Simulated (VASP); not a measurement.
# BaAg2As2 (I4/mmm) in VASP: further runs

Runs on BaAg2As2. Level: PBE. Tasks: single point.

Program: VASP 6.6.1. These are calculated values, not measurements. Logs are shortened: lines on timing, memory, paths and dates and some standing lists are left out, and cuts for length are marked.

### Step 1. The cell of the first run

It takes space group I4/mmm (No. 139, tetragonal). The conventional cell has a = 4.485 Å, b = 4.485 Å, c = 11.204 Å, α = 90.00°, β = 90.00°, γ = 90.00°. Within 4.5 Å of Ba (site symmetry 4/mmm) lie 10 As at 3.42 to 4.31 Å and 8 Ag at 3.59 Å and 4 Ba at 4.48 Å. Ag (site symmetry -4m2) has 4 As at 2.70 Å and 4 Ag at 3.17 Å and 4 Ba at 3.59 Å within 3.6 Å. As (site symmetry 4mm) has 1 As at 2.58 Å and 4 Ag at 2.70 Å and 4 Ba at 3.42 Å within 3.5 Å.

### Step 2. Single point, PBE (22.54 Å³/atom)

File INCAR:

```
SYSTEM = BaAg2As2
ALGO     = Fast           ! electronic algorithm
EDIFF    = 1E-6           ! SCF threshold, eV
ENCUT    = 520            ! plane-wave cutoff, eV
GGA      = PE             ! functional
ISIF     = 2              ! what is computed and relaxed
ISMEAR   = 0              ! smearing method
LASPH    = .TRUE.         ! aspherical terms in the spheres
LCHARG   = .TRUE.         ! write CHGCAR
LELF     = .TRUE.         ! ELF
LREAL    = .FALSE.        ! projectors in reciprocal space
LVHAR    = .TRUE.       
LWAVE    = .FALSE.        ! write WAVECAR
NBANDS   = 29             ! bands
NELM     = 100            ! most SCF steps
PREC     = Accurate       ! precision mode
SIGMA    = 0.1            ! smearing width, eV
```

File KPOINTS:

```
k-points
0
G
  12 12 12
  0 0 0
```

File POSCAR:

```
BaAg2As2
1.0
   -2.2424796016      2.2424796016      5.6022376754
    2.2424796016     -2.2424796016      5.6022376754
    2.2424796016      2.2424796016     -5.6022376754
Ba Ag As
1 2 2
Direct
    0.0000000000      0.0000000000      0.0000000000
    0.7500000000      0.2500000000      0.5000000000
    0.2500000000      0.7500000000      0.5000000000
    0.3846865499      0.3846865499      0.0000000000
    0.6153134501      0.6153134501      0.0000000000
```

Potentials or basis: VASP PAW PBE potentials, release 64 (Ba_sv, Ag, As).

Command:

```console
$ cat potpaw_PBE.64/Ba_sv/POTCAR potpaw_PBE.64/Ag/POTCAR potpaw_PBE.64/As/POTCAR > POTCAR
$ mpirun -np 1 vasp_std > vasp.out
```

OUTCAR:

```text
SYSTEM = BaAg2As2
   EDIFF = 1E-6
   ENCUT = 520
   GGA = PE
   ISIF = 2
   ISMEAR = 0
   LASPH = .TRUE.
   LREAL = .FALSE.
   NELM = 100
   PREC = Accurate

 ion  position               nearest neighbor table
   1  0.000  0.000  0.000-   5 3.42   5 3.42   5 3.42   4 3.42   5 3.42   4 3.42   4 3.42   4 3.42
                             2 3.59   3 3.59   2 3.59   3 3.59   2 3.59   2 3.59   3 3.59   3 3.59
   2  0.750  0.250  0.500-   5 2.70   4 2.70   4 2.70   5 2.70   3 3.17   3 3.17   3 3.17   3 3.17
                             1 3.59   1 3.59   1 3.59   1 3.59
   3  0.250  0.750  0.500-   5 2.70   4 2.70   4 2.70   5 2.70   2 3.17   2 3.17   2 3.17   2 3.17
                             1 3.59   1 3.59   1 3.59   1 3.59
   4  0.385  0.385  0.000-   5 2.58   3 2.70   2 2.70   3 2.70   2 2.70   1 3.42   1 3.42   1 3.42
                             1 3.42
   5  0.615  0.615  0.000-   4 2.58   2 2.70   3 2.70   2 2.70   3 2.70   1 3.42   1 3.42   1 3.42
                             1 3.42

  LATTYP: Found a body centered tetragonal cell.
 ALAT       =     4.4849592032
 C/A-ratio  =     2.4982335052

  Lattice vectors:

 A1 = (  -2.2424796016,   2.2424796016,   5.6022376754)
 A2 = (   2.2424796016,  -2.2424796016,   5.6022376754)
 A3 = (   2.2424796016,   2.2424796016,  -5.6022376754)

Analysis of symmetry for initial positions (statically):
=====================================================================
 Subroutine PRICEL returns:
 Original cell was already a primitive cell.

 Routine SETGRP: Setting up the symmetry group for a
 body centered tetragonal supercell.

 Subroutine GETGRP returns: Found 16 space group operations
 (whereof 16 operations were pure point group operations)
 out of a pool of 16 trial point group operations.

The static configuration has the point symmetry D_4h.

Analysis of symmetry for dynamics (positions and initial velocities):
=====================================================================
 Subroutine PRICEL returns:
 Original cell was already a primitive cell.

 Routine SETGRP: Setting up the symmetry group for a
 body centered tetragonal supercell.

 Subroutine GETGRP returns: Found 16 space group operations
 (whereof 16 operations were pure point group operations)
 out of a pool of 16 trial point group operations.

The dynamic configuration has the point symmetry D_4h.

 Subroutine INISYM returns: Found 16 space group operations
 (whereof 16 operations are pure point group operations),
 and found     1 'primitive' translations

----------------------------------------------------------------------------------------

                                     Primitive cell

  volume of cell :     112.6882

  direct lattice vectors                    reciprocal lattice vectors
    -2.242479602  2.242479602  5.602237675     0.000000000  0.222967469  0.089250051
     2.242479602 -2.242479602  5.602237675     0.222967469  0.000000000  0.089250051
     2.242479602  2.242479602 -5.602237675     0.222967469  0.222967469  0.000000000

  length of vectors
     6.437584679  6.437584679  6.437584679     0.240166741  0.240166741  0.315323618

  position of ions in fractional coordinates (direct lattice)
     0.000000000  0.000000000  0.000000000
     0.750000000  0.250000000  0.500000000
     0.250000000  0.750000000  0.500000000
     0.384686550  0.384686550  0.000000000
     0.615313450  0.615313450  0.000000000

  ion indices of the primitive-cell ions
   primitive index   ion index
                 1           1
                 2           2
                 3           3
                 4           4
                 5           5

----------------------------------------------------------------------------------------

 KPOINTS: k-points

Automatic generation of k-mesh.
 Grid dimensions read from file:
 generate k-points for:   12   12   12

 Generating k-lattice:

  Cartesian coordinates                     Fractional coordinates (reciprocal lattice)
     0.000000000  0.018580622  0.007437504     0.083333333 -0.000000000  0.000000000
     0.018580622  0.000000000  0.007437504    -0.000000000  0.083333333  0.000000000
     0.018580622  0.018580622  0.000000000     0.000000000  0.000000000  0.083333333

  Length of vectors
     0.020013895  0.020013895  0.026276968

  Shift w.r.t. Gamma in fractional coordinates (k-lattice)
     0.000000000  0.000000000  0.000000000

 Subroutine IBZKPT returns following result:
 ===========================================

 Found    163 irreducible k-points:

 Following reciprocal coordinates:
            Coordinates               Weight
  0.000000  0.000000  0.000000      1.000000
  0.083333  0.000000  0.000000      8.000000
  0.166667 -0.000000  0.000000      8.000000
  0.250000 -0.000000  0.000000      8.000000
  0.333333  0.000000  0.000000      8.000000
  0.416667  0.000000 -0.000000      8.000000
[... 16 lines left out ...]
  0.500000  0.166667  0.000000     16.000000
 -0.416667  0.166667  0.000000     16.000000
 [... further k-points ...]
   k-points           NKPTS =    163   k-points in BZ     NKDIM =    163   number of bands    NBANDS=     29
   number of dos      NEDOS =    301   number of ions     NIONS =      5
   total plane-waves  NPLWV = 110592
   dimension x,y,z NGX =    48 NGY =   48 NGZ =   48
   dimension x,y,z NGXF=    96 NGYF=   96 NGZF=   96
   ions per type =               1   2   2
   NGX,Y,Z   is equivalent  to a cutoff of  12.40, 12.40, 12.40 a.u.
   NGXF,Y,Z  is equivalent  to a cutoff of  24.79, 24.79, 24.79 a.u.
 SYSTEM =  BaAg2As2
   PREC   = accura    normal or accurate (medium, high low for compatibility)
   ISTART =      0    job   : 0-new  1-cont  2-samecut
   ICHARG =      2    charge: 1-file 2-atom 10-const
   ISPIN  =      1    spin polarized calculation?
   LNONCOLLINEAR =      F non collinear calculations
   LSORBIT =      F    spin-orbit coupling
   LASPH  =      T    aspherical Exc in radial PAW
   ENCUT  =  520.0 eV  38.22 Ry    6.18 a.u.  11.97 11.97 11.97*2*pi/ulx,y,z
   NELM   =    100;   NELMIN=  2; NELMDL= -5     # of ELM steps
   EDIFF  = 0.1E-05   stopping-criterion for ELM
   LREAL  =      F    real-space projection
   EDIFFG = 0.1E-04   stopping-criterion for IOM
   NSW    =      0    number of steps for IOM
   IBRION =     -1    ionic relax: 0-MD 1-quasi-New 2-CG
   NFREE  =      0    steps in history (QN), initial steepest desc. (CG)
   ISIF   =      2    stress and relaxation
   ISYM   =      2    0-nonsym 1-usesym 2-fastsym
   POTIM  = 0.5000    time-step for ionic-motion
   TEBEG  =    0.0;   TEEND  =   0.0 temperature during run
   PSTRESS=    0.0 pullay stress
   NELECT =      42.0000    total number of electrons
   NUPDOWN=      -1.0000    fix difference up-down
   EMIN   =  10.00;   EMAX   =-10.00  energy-range for DOS
   EFERMI =   0.00;   METHOD = LEGACY
   ISMEAR =     0;   SIGMA  =   0.10  broadening in eV -4-tet -1-fermi 0-gaus
   EFERMI_NEDOS =   21; number of points for ismear=-14 and -15
   IALGO  =     68    algorithm
   IMIX   =      4    mixing-type and parameters
     AMIX     =   0.40;   BMIX     =  1.00
     AMIX_MAG =   1.60;   BMIX_MAG =  1.00
  volume/ion in A,a.u.               =      22.54       152.09
  Fermi-wavevector in a.u.,A,eV,Ry     =   1.178144  2.226370 18.885207  1.388024
  Thomas-Fermi vector in A             =   2.314478
   LORBIT       =      0    0 simple, 1 ext, 2 COOP (PROOUT), +10 PAW based schemes
   GGA     = PE    functional components
   LHFCALC =     F    Hartree Fock is set to
   AEXX    =    0.0000 exact exchange contribution
   IVDW    =     0    specifies the selected vdW correction
   LEPSILON=     F    determine dielectric tensor
   LRPA    =     F    only Hartree local field effects (RPA)
 non-spin polarized calculation
 RMM-DIIS sequential band-by-band and
 Gauss-broadening in eV      SIGMA  =   0.10
  energy-cutoff  :      520.00
  volume of cell :      112.69
 maximum number of plane-waves:      3076
   NGX = 23   NGY = 23   NGZ = 23

 number of electron      42.0000002 magnetization

 Free energy of the ion-electron system (eV)
  ---------------------------------------------------
  ext. energy  EPLUGINS =         0.00000000
  ---------------------------------------------------
  free energy    TOTEN  =       -19.03347728 eV

  energy without entropy =      -19.02238447  energy(sigma->0) =      -19.02793087

 E-fermi :   5.9656     XC(G=0): -10.4661

 val. band max:        5.9638192277   @ k =   0.4167   0.2500   0.0833
 cond. band min:       5.9678184342   @ k =   0.4167   0.0833   0.0833
 fundamental gap:      0.0039992065
 Fermi energy:         5.9656369957

 k-point     1 :       0.0000    0.0000    0.0000
  band No.  band energies     occupation
      1     -21.9164      2.00000
      2      -7.3487      2.00000
      3      -7.1502      2.00000
      4      -7.1502      2.00000
      5      -6.4549      2.00000
      6      -4.1646      2.00000
[... 21 lines left out ...]
     28      10.4783      0.00000
     29      11.5476      0.00000

 k-point     2 :       0.0833    0.0000    0.0000
  band No.  band energies     occupation
      1     -21.9152      2.00000
      2      -7.3478      2.00000
      3      -7.2599      2.00000
      4      -7.1459      2.00000
      5      -6.3217      2.00000
      6      -4.1819      2.00000
[... 21 lines left out ...]
     28      10.2338      0.00000
     29      11.3636      0.00000

 k-point     3 :       0.1667   -0.0000    0.0000
  band No.  band energies     occupation
      1     -21.9118      2.00000
      2      -7.4766      2.00000
      3      -7.3295      2.00000
      4      -7.1342      2.00000
      5      -6.0538      2.00000
      6      -4.2319      2.00000
[... 21 lines left out ...]
     28      10.0591      0.00000
     29      10.8731      0.00000

 k-point     4 :       0.2500   -0.0000    0.0000
  band No.  band energies     occupation
      1     -21.9072      2.00000
      2      -7.6748      2.00000
      3      -7.3138      2.00000
      4      -7.1181      2.00000
      5      -5.7687      2.00000
      6      -4.3069      2.00000
[... 597 lines left out ...]
     28      11.0114      0.00000
     29      11.6956      0.00000

 k-point    23 :       0.5000    0.1667    0.0000
  band No.  band energies     occupation
      1     -21.8940      2.00000
      2      -7.8612      2.00000
      3      -7.2561      2.00000
      4      -7.1786      2.00000
      5      -5.4400      2.00000
      6      -4.4278      2.00000
[... 21 lines left out ...]
     28      10.7671      0.00000
     29      11.7791      0.00000

 k-point    24 :      -0.4167    0.1667    0.0000
  band No.  band energies     occupation
      1     -21.8952      2.00000
      2      -7.8387      2.00000
      3      -7.2551      2.00000
      4      -7.1873      2.00000
      5      -5.4843      2.00000
      6      -4.3777      2.00000
[... 21 lines left out ...]
     28      10.6279      0.00000
     29      12.0135      0.00000

 [... further k-points ...]
[... 5 lines left out ...]
  --------------------------------------------------------------------------------------
  -------------------------------------------------------------------------------------
  Total        3.1715362      3.1715362      3.2142277      0.0000000     -0.0000000      0.0000000
  in kB       45.0922323     45.0922323     45.6992106      0.0000000     -0.0000000      0.0000000
  external PRESSURE =      45.2945584 kB  Pullay stress =       0.0000000 kB

 VOLUME and BASIS-vectors are now :
 -----------------------------------------------------------------------------
  energy-cutoff  :      520.00
  volume of cell :      112.69
      direct lattice vectors                 reciprocal lattice vectors
    -2.242479602  2.242479602  5.602237675     0.000000000  0.222967469  0.089250051
     2.242479602 -2.242479602  5.602237675     0.222967469  0.000000000  0.089250051
     2.242479602  2.242479602 -5.602237675     0.222967469  0.222967469  0.000000000

 POSITION                                       TOTAL-FORCE (eV/Angst)
 -----------------------------------------------------------------------------------
      0.00000      0.00000      0.00000        -0.000000     -0.000000      0.000000
     -0.00000      2.24248      2.80112        -0.000000     -0.000000      0.000000
      2.24248     -0.00000      2.80112        -0.000000     -0.000000      0.000000
      0.00000      0.00000      4.31021         0.000000      0.000000     -0.038844
      0.00000      0.00000      6.89426         0.000000      0.000000      0.038844
 -----------------------------------------------------------------------------------
    total drift:                                0.000000     -0.000000      0.000000

  FREE ENERGIE OF THE ION-ELECTRON SYSTEM (eV)
  ---------------------------------------------------
  free  energy   TOTEN  =       -19.0334772812 eV

  energy  without entropy=      -19.0223844677  energy(sigma->0) =      -19.02793087
```

Run time: 14 min. Hardware: 1 thread of Intel Xeon Platinum 8488C (Sapphire Rapids), shared host; peak memory 0.72 GiB.

Results:

| Quantity | Value |
| --- | --- |
| Free energy | -19.0335 eV |
| Pressure | 4.5 GPa |
| Largest force | 0.039 eV/Å |
| Band gap on the k mesh | zero (bands 21 and 22 overlap by 0.94 eV) |

Forces in eV/Å, atoms in the order of the input:
```
Ba   0.000  0.000  0.000
Ag   0.000  0.000  0.000
Ag   0.000  0.000  0.000
As   0.000  0.000 -0.039
As   0.000  0.000  0.039
```

Caveat: the cell stands under pressure; spin-orbit coupling is left out, which moves the levels of the heavy elements.

### Step 3. Single point, PBE (23.26 Å³/atom)

This run uses another cell than the first one, of 23.26 Å³/atom.

File INCAR:

```
PREC = Accurate ; ENCUT = 520
EDIFF = 1E-6 ; ISMEAR = 0
SIGMA = 0.1 ; LREAL = F
LASPH = T ; NELM = 60
ALGO = Fast ; ISIF = 2
LWAVE = F ; LCHARG = F
GGA = PE ; NBANDS = 29
```

File KPOINTS:

```
Automatic mesh
0
Gamma
  12 12 12
```

File POSCAR:

```
BaAg2As2
1.0
   -2.2677083051      2.2677083051      5.6531177532
    2.2677083051     -2.2677083051      5.6531177532
    2.2677083051      2.2677083051     -5.6531177532
Ba Ag As
1 2 2
Direct
    0.0000000000      0.0000000000      0.0000000000
    0.7500000000      0.2500000000      0.5000000000
    0.2500000000      0.7500000000      0.5000000000
    0.3844122958      0.3844122958      0.0000000000
    0.6155877042      0.6155877042      0.0000000000
```

Potentials or basis: VASP PAW PBE potentials, release 64 (Ba_sv, Ag, As).

Command:

```console
$ cat potpaw_PBE.64/Ba_sv/POTCAR potpaw_PBE.64/Ag/POTCAR potpaw_PBE.64/As/POTCAR > POTCAR
$ mpirun -np 1 vasp_std > vasp.out
```

It took 14 min on 1 thread of Intel Xeon Platinum 8488C (Sapphire Rapids), shared host; peak memory 0.74 GiB.

Results (log left out):

```yaml
Free_energy: -19.1093 eV
Pressure: 2.3 GPa
Largest_force: 0.034 eV/Å
Band_gap_on_the_k_mesh: zero (bands 21 and 22 overlap by 0.89 eV)
```

Forces in eV/Å, atoms in the order of the input:
```
Ba   0.000  0.000  0.000
Ag   0.000  0.000  0.000
Ag   0.000  0.000  0.000
As   0.000  0.000 -0.034
As   0.000  0.000  0.034
```

Levels at points of the mesh, in eV from the Fermi level:
| k point | band 17 | band 18 | band 19 | band 20 | band 21 | band 22 | band 23 | band 24 | band 25 | band 26 |
| --- | --- | --- | --- | --- | --- | --- | --- | --- | --- | --- |
| (0.00, 0.00, 0.00) | -3.75 | -1.98 | -1.98 | -0.68 | -0.68 | 0.16 | 1.28 | 2.34 | 3.00 | 3.43 |
| (0.50, 0.00, 0.00) | -4.27 | -3.69 | -1.89 | -1.09 | -0.19 | 0.04 | 1.67 | 2.71 | 2.77 | 3.50 |
| (0.50, 0.50, 0.00) | -3.76 | -2.83 | -2.76 | -2.35 | -2.21 | 0.08 | 2.58 | 2.87 | 4.64 | 4.99 |
| (0.50, 0.50, 0.50) | -2.17 | -2.17 | -1.78 | -1.16 | 0.15 | 0.65 | 0.65 | 1.52 | 3.33 | 3.37 |

Caveat: spin-orbit coupling is left out, which moves the levels of the heavy elements.

(Continued in part 2 of 2.)

The gap in the log of VASP goes by the Fermi energy; the results here count the filled bands.